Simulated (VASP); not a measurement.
# Ni (Fm-3m) in VASP: notebook, part 2 of 2

VASP 6.6.1. Earlier steps stand in the parts before.

## 3. Single point, LDA (volume scaled by 0.86)

INCAR reads:

```
SYSTEM = Ni
PREC = Accurate
ENCUT = 520
EDIFF = 1E-7
ISMEAR = -1
SIGMA = 0.1
LREAL = .False.
LASPH = .True.
NELM = 80
ALGO = Normal
ISIF = 2
LWAVE = .False.
LCHARG = .False.
NBANDS = 11
```

KPOINTS reads:

```
regular mesh
0
Gamma
  16 16 16
  0 0 0
```

POSCAR reads:

```
Ni
1.0
    0.0000000000      1.6755447568      1.6755447568
    1.6755447568      0.0000000000      1.6755447568
    1.6755447568      1.6755447568      0.0000000000
Ni
1
Direct
    0.0000000000      0.0000000000      0.0000000000
```

Potentials or basis: VASP PAW LDA potentials, release 64 (Ni).

Command:

```sh
$ cat potpaw_LDA.64/Ni/POTCAR > POTCAR
$ mpirun -np 1 vasp_std > vasp.out
```

OUTCAR:

```text
SYSTEM = Ni
   PREC = Accurate
   ENCUT = 520
   EDIFF = 1E-7
   ISMEAR = -1
   LREAL = .False.
   LASPH = .True.
   NELM = 80
   ISIF = 2

 ion  position               nearest neighbor table
   1  0.000  0.000  0.000-

  LATTYP: Found a face centered cubic cell.
 ALAT       =     3.3510895136

  Lattice vectors:

 A1 = (   0.0000000000,   1.6755447568,   1.6755447568)
 A2 = (   1.6755447568,   0.0000000000,   1.6755447568)
 A3 = (   1.6755447568,   1.6755447568,   0.0000000000)

Analysis of symmetry for initial positions (statically):
=====================================================================
 Subroutine PRICEL returns:
 Original cell was already a primitive cell.

 Routine SETGRP: Setting up the symmetry group for a
 face centered cubic supercell.

 Subroutine GETGRP returns: Found 48 space group operations
 (whereof 48 operations were pure point group operations)
 out of a pool of 48 trial point group operations.

The static configuration has the point symmetry O_h .

Analysis of symmetry for dynamics (positions and initial velocities):
=====================================================================
 Subroutine PRICEL returns:
 Original cell was already a primitive cell.

 Routine SETGRP: Setting up the symmetry group for a
 face centered cubic supercell.

 Subroutine GETGRP returns: Found 48 space group operations
 (whereof 48 operations were pure point group operations)
 out of a pool of 48 trial point group operations.

The dynamic configuration has the point symmetry O_h .

 Subroutine INISYM returns: Found 48 space group operations
 (whereof 48 operations are pure point group operations),
 and found     1 'primitive' translations

----------------------------------------------------------------------------------------

                                     Primitive cell

  volume of cell :       9.4080

  direct lattice vectors                    reciprocal lattice vectors
     0.000000000  1.675544757  1.675544757    -0.298410411  0.298410411  0.298410411
     1.675544757  0.000000000  1.675544757     0.298410411 -0.298410411  0.298410411
     1.675544757  1.675544757  0.000000000     0.298410411  0.298410411 -0.298410411

  length of vectors
     2.369578119  2.369578119  2.369578119     0.516861994  0.516861994  0.516861994

  position of ions in fractional coordinates (direct lattice)
     0.000000000  0.000000000  0.000000000

  ion indices of the primitive-cell ions
   primitive index   ion index
                 1           1

----------------------------------------------------------------------------------------

 KPOINTS: regular mesh

Automatic generation of k-mesh.
 Grid dimensions read from file:
 generate k-points for:   16   16   16

 Generating k-lattice:

  Cartesian coordinates                     Fractional coordinates (reciprocal lattice)
    -0.018650651  0.018650651  0.018650651     0.062500000  0.000000000  0.000000000
     0.018650651 -0.018650651  0.018650651     0.000000000  0.062500000  0.000000000
     0.018650651  0.018650651 -0.018650651     0.000000000  0.000000000  0.062500000

  Length of vectors
     0.032303875  0.032303875  0.032303875

  Shift w.r.t. Gamma in fractional coordinates (k-lattice)
     0.000000000  0.000000000  0.000000000

 Subroutine IBZKPT returns following result:
 ===========================================

 Found    145 irreducible k-points:

 Following reciprocal coordinates:
            Coordinates               Weight
  0.000000  0.000000  0.000000      1.000000
  0.062500  0.000000  0.000000      8.000000
  0.125000  0.000000  0.000000      8.000000
  0.187500  0.000000  0.000000      8.000000
  0.250000  0.000000  0.000000      8.000000
  0.312500  0.000000  0.000000      8.000000
[... 16 lines left out ...]
 -0.125000  0.062500  0.000000     24.000000
 -0.062500  0.062500  0.000000     12.000000
 [... further k-points ...]
   k-points           NKPTS =    145   k-points in BZ     NKDIM =    145   number of bands    NBANDS=     11
   number of dos      NEDOS =    301   number of ions     NIONS =      1
   total plane-waves  NPLWV =   5832
   dimension x,y,z NGX =    18 NGY =   18 NGZ =   18
   dimension x,y,z NGXF=    36 NGYF=   36 NGZF=   36
   ions per type =               1
   NGX,Y,Z   is equivalent  to a cutoff of  12.63, 12.63, 12.63 a.u.
   NGXF,Y,Z  is equivalent  to a cutoff of  25.26, 25.26, 25.26 a.u.
 SYSTEM =  Ni
   PREC   = accura    normal or accurate (medium, high low for compatibility)
   ISTART =      0    job   : 0-new  1-cont  2-samecut
   ICHARG =      2    charge: 1-file 2-atom 10-const
   ISPIN  =      1    spin polarized calculation?
   LNONCOLLINEAR =      F non collinear calculations
   LSORBIT =      F    spin-orbit coupling
   LASPH  =      T    aspherical Exc in radial PAW
   ENCUT  =  520.0 eV  38.22 Ry    6.18 a.u.   4.41  4.41  4.41*2*pi/ulx,y,z
   NELM   =     80;   NELMIN=  2; NELMDL= -5     # of ELM steps
   EDIFF  = 0.1E-06   stopping-criterion for ELM
   LREAL  =      F    real-space projection
   EDIFFG = 0.1E-05   stopping-criterion for IOM
   NSW    =      0    number of steps for IOM
   IBRION =     -1    ionic relax: 0-MD 1-quasi-New 2-CG
   NFREE  =      0    steps in history (QN), initial steepest desc. (CG)
   ISIF   =      2    stress and relaxation
   ISYM   =      2    0-nonsym 1-usesym 2-fastsym
   POTIM  = 0.5000    time-step for ionic-motion
   TEBEG  =    0.0;   TEEND  =   0.0 temperature during run
   PSTRESS=    0.0 pullay stress
   NELECT =      10.0000    total number of electrons
   NUPDOWN=      -1.0000    fix difference up-down
   EMIN   =  10.00;   EMAX   =-10.00  energy-range for DOS
   EFERMI =   0.00;   METHOD = LEGACY
   ISMEAR =    -1;   SIGMA  =   0.10  broadening in eV -4-tet -1-fermi 0-gaus
   EFERMI_NEDOS =   21; number of points for ismear=-14 and -15
   IALGO  =     38    algorithm
   IMIX   =      4    mixing-type and parameters
     AMIX     =   0.40;   BMIX     =  1.00
     AMIX_MAG =   1.60;   BMIX_MAG =  1.00
  volume/ion in A,a.u.               =       9.41        63.49
  Fermi-wavevector in a.u.,A,eV,Ry     =   1.670740  3.157240 37.978911  2.791371
  Thomas-Fermi vector in A             =   2.756185
   LORBIT       =      0    0 simple, 1 ext, 2 COOP (PROOUT), +10 PAW based schemes
   GGA     = CA    functional components
   LHFCALC =     F    Hartree Fock is set to
   AEXX    =    0.0000 exact exchange contribution
   IVDW    =     0    specifies the selected vdW correction
   LEPSILON=     F    determine dielectric tensor
   LRPA    =     F    only Hartree local field effects (RPA)
 non-spin polarized calculation
  energy-cutoff  :      520.00
  volume of cell :        9.41
 maximum number of plane-waves:       268
 NGX is ok and might be reduce to    18
   NGX =  9   NGY =  9   NGZ =  9

 number of electron      10.0000008 magnetization

 Free energy of the ion-electron system (eV)
  ---------------------------------------------------
  ext. energy  EPLUGINS =         0.00000000
  ---------------------------------------------------
  free energy    TOTEN  =        -6.55691965 eV

  energy without entropy =       -6.47576454  energy(sigma->0) =       -6.51634209

 E-fermi :  11.1608     XC(G=0): -14.4961

 val. band max:       11.1545567697   @ k =  -0.3750   0.3750   0.1250
 cond. band min:      11.1665717447   @ k =   0.3750   0.3125   0.0625
 fundamental gap:      0.0120149750
 Fermi energy:        11.1607906189

 k-point     1 :       0.0000    0.0000    0.0000
  band No.  band energies     occupation
      1       1.2545      2.00000
      2       8.8187      2.00000
      3       8.8187      2.00000
      4       8.8187      2.00000
      5      10.2186      1.99984
      6      10.2186      1.99984
      7      36.2442      0.00000
      8      41.2048      0.00000
      9      41.2048      0.00000
     10      41.2048      0.00000
     11      44.8548      0.00000

 k-point     2 :       0.0625    0.0000    0.0000
  band No.  band energies     occupation
      1       1.4252      2.00000
      2       8.7655      2.00000
      3       8.8619      2.00000
      4       8.8619      2.00000
      5      10.1991      1.99987
      6      10.1991      1.99987
      7      35.8957      0.00000
      8      39.2718      0.00000
      9      40.9243      0.00000
     10      40.9243      0.00000
     11      45.2912      0.00000
[... 295 lines left out ...]
 k-point    24 :      -0.0625    0.0625    0.0000
  band No.  band energies     occupation
      1       1.7060      2.00000
      2       8.6696      2.00000
      3       8.9244      2.00000
      4       8.9457      2.00000
      5      10.1075      1.99995
      6      10.2372      1.99981
      7      35.2477      0.00000
      8      37.4878      0.00000
      9      39.7941      0.00000
     10      41.8343      0.00000
     11      44.7289      0.00000

 [... further k-points ...]
[... 5 lines left out ...]
  --------------------------------------------------------------------------------------
  -------------------------------------------------------------------------------------
  Total        1.0740207      1.0740207      1.0740207      0.0000000      0.0000000     -0.0000000
  in kB      182.9048218    182.9048218    182.9048218      0.0000000      0.0000000     -0.0000000
  external PRESSURE =     182.9048218 kB  Pullay stress =       0.0000000 kB

 VOLUME and BASIS-vectors are now :
 -----------------------------------------------------------------------------
  energy-cutoff  :      520.00
  volume of cell :        9.41
      direct lattice vectors                 reciprocal lattice vectors
     0.000000000  1.675544757  1.675544757    -0.298410411  0.298410411  0.298410411
     1.675544757  0.000000000  1.675544757     0.298410411 -0.298410411  0.298410411
     1.675544757  1.675544757  0.000000000     0.298410411  0.298410411 -0.298410411

 POSITION                                       TOTAL-FORCE (eV/Angst)
 -----------------------------------------------------------------------------------
      0.00000      0.00000      0.00000         0.000000      0.000000      0.000000
 -----------------------------------------------------------------------------------
    total drift:                                0.000000     -0.000000     -0.000000

  FREE ENERGIE OF THE ION-ELECTRON SYSTEM (eV)
  ---------------------------------------------------
  free  energy   TOTEN  =        -6.5569196518 eV

  energy  without entropy=       -6.4757645372  energy(sigma->0) =       -6.51634209
```

OSZICAR:

```text
N       E                     dE             d eps       ncg     rms          rms(c)
DAV:   1     0.263239761313E+02    0.26324E+02   -0.49205E+03  3318   0.130E+03
DAV:   2    -0.680431358429E+01   -0.33128E+02   -0.31320E+02  3330   0.173E+02
DAV:   3    -0.766808513980E+01   -0.86377E+00   -0.85626E+00  3619   0.321E+01
DAV:   4    -0.767487615545E+01   -0.67910E-02   -0.67884E-02  3534   0.257E+00
DAV:   5    -0.767501573025E+01   -0.13957E-03   -0.13957E-03  3655   0.347E-01    0.117E+01
DAV:   6    -0.682172560220E+01    0.85329E+00   -0.12941E+01  3942   0.534E+01    0.517E+00
DAV:   7    -0.658524276745E+01    0.23648E+00   -0.18435E+00  3865   0.192E+01    0.237E+00
DAV:   8    -0.655890541940E+01    0.26337E-01   -0.34790E-02  4672   0.183E+00    0.555E-01
DAV:   9    -0.655691914045E+01    0.19863E-02   -0.11528E-03  4367   0.278E-01    0.404E-02
DAV:  10    -0.655691678960E+01    0.23509E-05   -0.38403E-05  4728   0.466E-02    0.290E-02
DAV:  11    -0.655691966189E+01   -0.28723E-05   -0.10954E-06  4128   0.132E-02    0.272E-03
DAV:  12    -0.655691965182E+01    0.10070E-07   -0.28443E-08  2180   0.132E-03
   1 F= -.65569197E+01 E0= -.65163421E+01  d E =-.811551E-01
```

Wall time 14 s (1 thread of Intel Xeon Platinum 8259CL at 2.50GHz (Skylake/Cascade Lake), shared host); peak memory 0.12 GiB.

Results:

| Item | Value |
| --- | --- |
| Free energy | -6.5569 eV |
| Pressure | 18.3 GPa |
| Band gap on the k mesh | zero (band 5 reaches 11.36 eV, above the bottom of band 6 at 10.16 eV) |

Levels at points of the mesh, in eV from the Fermi level:
```csv
k point,band 3,band 4,band 5,band 6,band 7,band 8
"(0.00, 0.00, 0.00)",-2.34,-2.34,-0.94,-0.94,25.08,30.04
"(0.50, 0.00, 0.00)",-2.39,-0.40,-0.03,-0.03,7.15,23.53
"(0.50, 0.50, 0.00)",-0.03,0.19,0.19,2.69,10.92,16.32
```

Caveat: the cell differs from its parent crystal (volume scaled by 0.86); the run has no spin polarisation. Spin polarisation is off, so any magnetic state and its effect on volume and gap are missing.

## 4. Single point, LDA (volume scaled by 0.92)

INCAR reads:

```
  ALGO = Normal
  EDIFF = 1E-6
  ENCUT = 520
  GGA = CA
  ISIF = 2
  ISMEAR = -1
  LASPH = T
  LCHARG = F
  LREAL = F
  LWAVE = F
  NBANDS = 11
  NELM = 60
  PREC = Accurate
  SIGMA = 0.1
```

KPOINTS reads:

```
k-points
0
Gamma
  16 16 16
```

POSCAR reads:

```
Ni
1.0
    0.0000000000      1.7136382935      1.7136382935
    1.7136382935      0.0000000000      1.7136382935
    1.7136382935      1.7136382935      0.0000000000
Ni
1
Direct
    0.0000000000      0.0000000000      0.0000000000
```

Command:

```sh
$ cat potpaw_LDA.64/Ni/POTCAR > POTCAR
$ mpirun -np 1 vasp_std > vasp.out
```

Wall time 12 s (1 thread of Intel Xeon Platinum 8259CL at 2.50GHz (Skylake/Cascade Lake), shared host); peak memory 0.12 GiB.

The run converged. Its results:

* Free energy: -6.5891 eV
* Pressure: -1.3 GPa
* Band gap on the k mesh: zero (band 5 reaches 10.23 eV, above the bottom of band 6 at 9.16 eV)

Levels at points of the mesh, in eV from the Fermi level:
```csv
k point,band 1,band 2,band 3,band 4,band 5,band 6,band 7,band 8,band 9,band 10
"(0.00, 0.00, 0.00)",-9.39,-2.12,-2.12,-2.12,-0.86,-0.86,24.55,28.95,28.95,28.95
"(0.50, 0.00, 0.00)",-4.92,-2.16,-2.16,-0.26,-0.03,-0.03,6.61,23.02,26.12,26.12
"(0.50, 0.50, 0.00)",-4.80,-4.18,-0.03,0.17,0.17,2.65,10.26,15.67,15.67,21.07
```

Caveat: the cell differs from its parent crystal (volume scaled by 0.92); the run has no spin polarisation.

## 5. Single point, LDA (volume scaled by 0.96)

INCAR reads:

```
SYSTEM = Ni
PREC = Accurate ; ENCUT = 520
EDIFF = 1E-7 ; ISMEAR = -1
SIGMA = 0.1 ; LREAL = .FALSE.
LASPH = .TRUE. ; NELM = 80
ALGO = Normal ; ISIF = 2
LWAVE = .FALSE. ; LCHARG = .TRUE.
GGA = CA ; LELF = .TRUE.
LVHAR = .TRUE. ; NBANDS = 11
```

KPOINTS reads:

```
regular mesh
0
G
  16 16 16
  0 0 0
```

POSCAR reads:

```
Ni
1.0
    0.0000000000      1.7381221485      1.7381221485
    1.7381221485      0.0000000000      1.7381221485
    1.7381221485      1.7381221485      0.0000000000
Ni
1
Direct
    0.0000000000      0.0000000000      0.0000000000
```

Command:

```sh
$ cat potpaw_LDA.64/Ni/POTCAR > POTCAR
$ mpirun -np 1 vasp_std > vasp.out
```

Run time: 14 s. Hardware: 1 thread of Intel Xeon Platinum 8259CL at 2.50GHz (Skylake/Cascade Lake), shared host; peak memory 0.12 GiB.

The run converged. Its results:

| Item | Value |
| --- | --- |
| Free energy | -6.5720 eV |
| Pressure | -10.8 GPa |
| Band gap on the k mesh | zero (band 5 reaches 9.57 eV, above the bottom of band 6 at 8.56 eV) |

Levels at points of the mesh, in eV from the Fermi level:
```tsv
k point	band 1	band 2	band 3	band 4	band 5	band 6	band 7	band 8	band 9	band 10
(0.00, 0.00, 0.00)	-9.08	-1.99	-1.99	-1.99	-0.81	-0.81	24.20	28.26	28.26	28.26
(0.50, 0.00, 0.00)	-4.66	-2.03	-2.03	-0.18	-0.03	-0.03	6.29	22.70	25.37	25.37
(0.50, 0.50, 0.00)	-4.51	-3.93	-0.04	0.15	0.15	2.63	9.87	15.26	15.26	20.51
```

Caveat: the cell differs from its parent crystal (volume scaled by 0.96); the run has no spin polarisation.

## 6. Single point, LDA

This run uses another cell than the first one, of 10.94 Å³/atom, 1.250 times its volume.

INCAR reads:

```
SYSTEM = Ni
  PREC = Accurate
  ENCUT = 520
  EDIFF = 1E-7
  ISMEAR = -1
  SIGMA = 0.1
  LREAL = .False.
  LASPH = .True.
  NELM = 80
  ALGO = Normal
  ISIF = 2
  LWAVE = .False.
  LCHARG = .True.
  LELF = .True.
  LVHAR = .True.
  NBANDS = 11
```

KPOINTS reads:

```
regular mesh
0
Gamma
  16 16 16
  0 0 0
```

POSCAR reads:

```
Ni
1.0
    0.0000000000      1.7619350000      1.7619350000
    1.7619350000      0.0000000000      1.7619350000
    1.7619350000      1.7619350000      0.0000000000
Ni
1
Direct
    0.0000000000      0.0000000000      0.0000000000
```

Potentials or basis: VASP PAW LDA potentials, release 64 (Ni).

Command:

```sh
$ cat potpaw_LDA.64/Ni/POTCAR > POTCAR
$ mpirun -np 1 vasp_std > vasp.out
```

Run time: 15 s. Hardware: 1 thread of Intel Xeon Platinum 8259CL at 2.50GHz (Skylake/Cascade Lake), shared host; peak memory 0.13 GiB.

Results (log left out):

```yaml
Free_energy: -6.5323 eV
Pressure: -18.0 GPa
Band_gap_on_the_k_mesh: zero (band 5 reaches 8.96 eV, above the bottom of band 6 at 8.01 eV)
```

Levels at points of the mesh, in eV from the Fermi level:
| k point | band 3 | band 4 | band 5 | band 6 | band 7 | band 8 |
| --- | --- | --- | --- | --- | --- | --- |
| (0.00, 0.00, 0.00) | -1.88 | -1.88 | -0.76 | -0.76 | 23.86 | 27.60 |
| (0.50, 0.00, 0.00) | -1.91 | -0.10 | -0.04 | -0.04 | 6.00 | 22.38 |
| (0.50, 0.50, 0.00) | -0.04 | 0.14 | 0.14 | 2.61 | 9.50 | 14.89 |

Caveat: the run has no spin polarisation. Spin polarisation is off, so any magnetic state and its effect on volume and gap are missing.

## 7. The runs side by side

| cell | gap on the mesh (eV) | pressure (GPa) |
| --- | --- | --- |
| a = 2.313 Å, angles 60.0°, 1 atom | none | 47.2 |
| a = 2.370 Å, angles 60.0°, 1 atom | none | 18.3 |
| a = 2.423 Å, angles 60.0°, 1 atom | none | -1.3 |
| a = 2.458 Å, angles 60.0°, 1 atom | none | -10.8 |
| a = 2.492 Å, angles 60.0°, 1 atom | none | -18.0 |

Alike in all rows: task single point; level LDA; potentials or basis VASP PAW LDA potentials, release 64 (Ni); no spin polarisation; k mesh 16 × 16 × 16; cutoff (eV) 520; smearing fermi-dirac 0.1 eV.

Caveats: the run has no spin polarisation.

Absolute energies hang on the potentials; compare differences alone.
